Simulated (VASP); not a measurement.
# Ga12O17 (a cell with a defect) in VASP: notebook, part 2 of 2

VASP 6.6.1. The steps go on from the part before.

## 3. Single point, PBE

INCAR

```
ALGO = Normal
EDIFF = 1E-6
ENCUT = 520
GGA = PE
GGA_COMPAT = F
ISIF = 2
ISMEAR = -1
LASPH = T
LCHARG = F
LREAL = F
LWAVE = F
NBANDS = 149
NELM = 120
PREC = Accurate
SIGMA = 0.01
```

KPOINTS

```
k-points
0
Gamma
  1 1 1
```

POSCAR

```
Ga12O17
1.0
    0.0000000000      9.2496621800      0.0000000000
   -1.3977182400      0.0000000000      5.7085775500
    6.2279771500     -1.5416103600      0.0067278600
Ga O
12 17
Direct
    0.1171347421      0.6910270815      0.6838970287
    0.2099070315      0.3044517152      0.3122207801
    0.3052086496      0.2137430694      0.8225453008
    0.0305800753      0.7864256298      0.1700077910
    0.4502794886      0.6960232729      0.7068117953
    0.5602938720      0.3021746806      0.3135280001
    0.6379364541      0.2117704673      0.8193766289
    0.3650490281      0.7869701972      0.2113158111
    0.7818808092      0.6870139805      0.6823674586
    0.8860898225      0.3129225618      0.3164117279
    0.9699981284      0.2081661598      0.8196697684
    0.6966977936      0.7881666403      0.1772574506
    0.1735076675      0.7396885841      0.0084921040
    0.1656943017      0.2648091615      0.9900981487
    0.2791979205      0.4373976751      0.6395733533
    0.0636963626      0.5685789089      0.3530733469
    0.0494796971      0.1011181113      0.3152051882
    0.2837522448      0.8982431473      0.6772679630
    0.4985078354      0.7385515613      0.0222140568
    0.5005273342      0.2635457203      0.9921838112
    0.5992548761      0.4346156563      0.6374945318
    0.3847859446      0.1231398804      0.3156763206
    0.6150782843      0.8939339968      0.6876158397
    0.8337189748      0.7351759741      0.0055203103
    0.8325422146      0.2624598951      0.9922839434
    0.9393129981      0.4289850949      0.6422749942
    0.7246178824      0.5669386331      0.3539222839
    0.7221040639      0.1016111423      0.3205508027
    0.9493809348      0.8926738861      0.6859160507
```

Potentials or basis: VASP PAW PBE potentials, release 64 (Ga_d, O).

Launch:

```console
$ cat potpaw_PBE.64/Ga_d/POTCAR potpaw_PBE.64/O/POTCAR > POTCAR
$ mpirun -np 1 vasp_gam > vasp.out
```

OUTCAR:

```text
EDIFF = 1E-6
   ENCUT = 520
   GGA = PE
   ISIF = 2
   ISMEAR = -1
   LASPH = T
   LREAL = F
   NELM = 120
   PREC = Accurate

 ion  position               nearest neighbor table
   1  0.117  0.691  0.684-  29 1.95  13 1.97  18 1.98  16 2.02  15 2.14  26 2.18
   2  0.210  0.304  0.312-  17 1.91  22 1.94  14 1.97  15 2.01  16 2.07
   3  0.305  0.214  0.823-  14 1.85  20 1.86  18 1.86  15 1.93
   4  0.031  0.786  0.170-  13 1.85  17 1.86  24 1.86  16 1.91
   5  0.450  0.696  0.707-  19 1.92  18 1.95  23 1.96  15 2.09  21 2.11
   6  0.560  0.302  0.314-  28 1.90  22 1.94  20 1.96  21 1.99  27 2.10
   7  0.638  0.212  0.819-  23 1.85  25 1.86  20 1.86  21 1.93
   8  0.365  0.787  0.211-  13 1.91  19 1.91  22 1.93
   9  0.782  0.687  0.682-  29 1.96  24 1.96  23 1.97  27 2.00  26 2.12  21 2.17
  10  0.886  0.313  0.316-  17 1.96  28 1.97  25 1.97  26 1.98  27 2.13  16 2.16
  11  0.970  0.208  0.820-  29 1.84  25 1.86  14 1.86  26 1.89
  12  0.697  0.788  0.177-  28 1.85  19 1.85  24 1.85  27 1.89
  13  0.174  0.740  0.008-   4 1.85   8 1.91   1 1.97
  14  0.166  0.265  0.990-   3 1.85  11 1.86   2 1.97
[... 242 lines left out ...]
  band No.  band energies     occupation
      1     -15.2278      2.00000
      2     -14.6339      2.00000
      3     -14.5534      2.00000
      4     -14.2526      2.00000
      5     -14.2111      2.00000
      6     -14.1426      2.00000
[... 133 lines left out ...]
    140      10.2253      0.00000
    141      10.5518      0.00000
 [bands above 141 left out]

------------------------ aborting loop because EDIFF is reached ----------------------------------------

  FORCE on cell =-STRESS in cart. coord.  units (eV):
  Direction    XX          YY          ZZ          XY          YZ          ZX
  --------------------------------------------------------------------------------------
  -------------------------------------------------------------------------------------
  Total        1.1771991      6.8969528     13.1122701      0.3000481      0.0409552     -2.2242240
  in kB        5.7338306     33.5932633     63.8664574      1.4614562      0.1994821    -10.8336168
  external PRESSURE =      34.3978505 kB  Pullay stress =       0.0000000 kB

 VOLUME and BASIS-vectors are now :
 -----------------------------------------------------------------------------
  energy-cutoff  :      520.00
  volume of cell :      328.94
      direct lattice vectors                 reciprocal lattice vectors
     0.000000000  9.249662180  0.000000000     0.026753887  0.108112056  0.006550563
    -1.397718240  0.000000000  5.708577550    -0.000189185  0.000000000  0.175128666
     6.227977150 -1.541610360  0.006727860     0.160523321  0.000000000  0.039303377

 POSITION                                       TOTAL-FORCE (eV/Angst)
 -----------------------------------------------------------------------------------
      3.29343      0.02915      3.94938         0.010267     -0.005705      0.000725
      1.51897      1.46025      1.74009        -0.009817      0.022900      0.018018
      4.82404      1.55503      1.22570        -0.000551      0.000049      0.000654
     -0.04040      0.02077      4.49052         0.006018      0.001648      0.010944
      3.42916      3.07530      3.97806        -0.029312      0.001782     -0.015030
      1.53029      4.69919      1.72710        -0.011796     -0.016429      0.008477
[... 21 lines left out ...]
      1.85436      6.18505      0.58221         0.018953     -0.007450     -0.021847
      3.02416      7.72404      5.10051        -0.010869      0.006191      0.014232
 -----------------------------------------------------------------------------------
    total drift:                               -0.000393     -0.000718      0.000947

  FREE ENERGIE OF THE ION-ELECTRON SYSTEM (eV)
  ---------------------------------------------------
  free  energy   TOTEN  =      -167.8024147893 eV

  energy  without entropy=     -167.8024147893  energy(sigma->0) =     -167.80241479
```

stdout:

```text
POSCAR found type information on POSCAR GaO
 POSCAR found :  2 types and      29 ions
 scaLAPACK will be used
 -----------------------------------------------------------------------------
|                                                                             |
|                                                                             |
|     You have a (more or less) 'large supercell' and for larger cells it     |
|     might be more efficient to use real-space projection operators.         |
|     Therefore, try LREAL= Auto in the INCAR file.                           |
|     Mind: For very accurate calculation, you might also keep the            |
|     reciprocal projection scheme (i.e. LREAL=.FALSE.).                      |
|                                                                             |
 -----------------------------------------------------------------------------

 LDA part: xc-table for (Slater+PW92), standard interpolation
 POSCAR, INCAR and KPOINTS ok, starting setup
 FFT: planning ... GRIDC
 FFT: planning ... GRID_SOFT
 FFT: planning ... GRID
 WAVECAR not read
 entering main loop
```

Wall time 2 min (1 thread of Intel Xeon 8481C, shared host); peak memory 0.36 GiB.

What came out:

| Quantity | Value |
| --- | --- |
| Free energy | -167.8024 eV |
| Pressure | 3.4 GPa |
| Largest force | 0.062 eV/Å |

Forces on the atoms (eV/Å):
```
Ga   0.010 -0.006  0.001
Ga  -0.010  0.023  0.018
Ga  -0.001  0.000  0.001
Ga   0.006  0.002  0.011
Ga  -0.029  0.002 -0.015
Ga  -0.012 -0.016  0.008
Ga  -0.012 -0.005  0.000
Ga   0.050 -0.002 -0.037
Ga   0.008 -0.006  0.002
Ga  -0.010  0.001 -0.005
Ga  -0.006 -0.001 -0.011
Ga   0.008 -0.002  0.013
O   -0.014  0.003 -0.012
O    0.010  0.011  0.010
O   -0.001 -0.001  0.002
O   -0.004 -0.002 -0.003
O    0.014 -0.011 -0.015
O   -0.022  0.006  0.012
O    0.005 -0.014 -0.005
O    0.006  0.000  0.013
O    0.007  0.001  0.006
O    0.007 -0.006 -0.008
O   -0.018  0.006  0.011
O   -0.009  0.000 -0.010
O    0.012  0.013  0.009
O    0.009  0.003  0.008
O   -0.010  0.000  0.005
O    0.019 -0.007 -0.022
O   -0.011  0.006  0.014
```

Levels at points of the mesh, in eV from the Fermi level:
```csv
k point,band 127,band 128,band 129,band 130,band 131,band 132
"(0.00, 0.00, 0.00)",-0.74,-0.70,-0.29,2.46,3.85,4.12
```

Caveat: the k points lie up to 1.10 Å⁻¹ apart, too coarse for converged energies, forces and pressures.

## 4. Single point, PBE

INCAR

```
PREC     = Accurate       # precision mode
ENCUT    = 520            # plane-wave cutoff, eV
EDIFF    = 1E-6           # SCF threshold, eV
ISMEAR   = -1             # smearing method
SIGMA    = 0.01           # smearing width, eV
LREAL    = False          # projectors in reciprocal space
LASPH    = True           # aspherical terms in the spheres
NELM     = 120            # most SCF steps
ALGO     = Normal         # electronic algorithm
ISIF     = 2              # what is computed and relaxed
LWAVE    = False          # write WAVECAR
LCHARG   = False          # write CHGCAR
GGA      = PE             # functional
NBANDS   = 149            # bands
GGA_COMPAT= False
```

KPOINTS

```
Automatic mesh
0
Gamma
  1 1 1
```

POSCAR

```
Ga12O17
1.0
    0.0000000000      9.2496621800      0.0000000000
   -1.3977182400      0.0000000000      5.7085775500
    6.2279771500     -1.5416103600      0.0067278600
Ga O
12 17
Direct
    0.1171347401      0.6910271082      0.6838970489
    0.2099069914      0.3044517495      0.3122207607
    0.3052087063      0.2137430944      0.8225453463
    0.0305801109      0.7864255451      0.1700077414
    0.4502795048      0.6960232448      0.7068117430
    0.5602938653      0.3021746858      0.3135279759
    0.6379364219      0.2117705048      0.8193765607
    0.3650490647      0.7869701792      0.2113157358
    0.7818808496      0.6870139002      0.6823674457
    0.8860898161      0.3129224769      0.3164116384
    0.9699981715      0.2081661090      0.8196697651
    0.6966977480      0.7881666488      0.1772573782
    0.1735076804      0.7396886229      0.0084920479
    0.1656943279      0.2648091832      0.9900981453
    0.2791979597      0.4373977613      0.6395732889
    0.0636963380      0.5685788698      0.3530733984
    0.0494797043      0.1011180699      0.3152051659
    0.2837522442      0.8982431071      0.6772680235
    0.4985078804      0.7385515060      0.0222141006
    0.5005273290      0.2635456405      0.9921837219
    0.5992548724      0.4346156296      0.6374945022
    0.3847859284      0.1231398134      0.3156762968
    0.6150783279      0.8939340443      0.6876158688
    0.8337190191      0.7351759388      0.0055203830
    0.8325422209      0.2624599629      0.9922839999
    0.9393129935      0.4289851267      0.6422750501
    0.7246178298      0.5669385819      0.3539222036
    0.7221040342      0.1016111937      0.3205507616
    0.9493809772      0.8926739119      0.6859160697
```

Launch:

```console
$ cat potpaw_PBE.64/Ga_d/POTCAR potpaw_PBE.64/O/POTCAR > POTCAR
$ mpirun -np 1 vasp_gam > vasp.out
```

It took 2.6 min on 1 thread of Intel Xeon 8481C, shared host; peak memory 0.36 GiB.

Results (log left out):

```yaml
Free_energy: -167.8024 eV
Pressure: 3.5 GPa
Largest_force: 0.062 eV/Å
```

Forces in eV/Å, atoms in the order of the input:
```
Ga   0.010 -0.006  0.001
Ga  -0.010  0.023  0.018
Ga   0.000  0.000  0.001
Ga   0.006  0.002  0.011
Ga  -0.029  0.002 -0.015
Ga  -0.012 -0.016  0.008
Ga  -0.012 -0.005  0.000
Ga   0.050 -0.002 -0.037
Ga   0.008 -0.006  0.001
Ga  -0.010  0.001 -0.005
Ga  -0.006 -0.001 -0.011
Ga   0.008 -0.002  0.013
O   -0.014  0.003 -0.012
O    0.010  0.011  0.010
O   -0.001 -0.001  0.002
O   -0.004 -0.002 -0.003
O    0.013 -0.011 -0.015
O   -0.022  0.006  0.012
O    0.005 -0.014 -0.005
O    0.006  0.000  0.013
O    0.007  0.001  0.006
O    0.007 -0.006 -0.008
O   -0.018  0.006  0.012
O   -0.009  0.000 -0.010
O    0.012  0.013  0.009
O    0.009  0.003  0.008
O   -0.010  0.000  0.005
O    0.019 -0.008 -0.022
O   -0.011  0.006  0.014
```

Stress tensor (GPa, compression positive):
```
 0.60  0.15 -1.08
 0.15  3.38  0.02
-1.08  0.02  6.41
```

Levels at points of the mesh, in eV from the Fermi level:
```
           k point  band 126  band 127  band 128  band 129  band 130  band 131  band 132  band 133
(0.00, 0.00, 0.00)     -0.86     -0.74     -0.70     -0.30      2.46      3.85      4.12      4.48
```

Caveat: the k points lie up to 1.10 Å⁻¹ apart, too coarse for converged energies, forces and pressures.
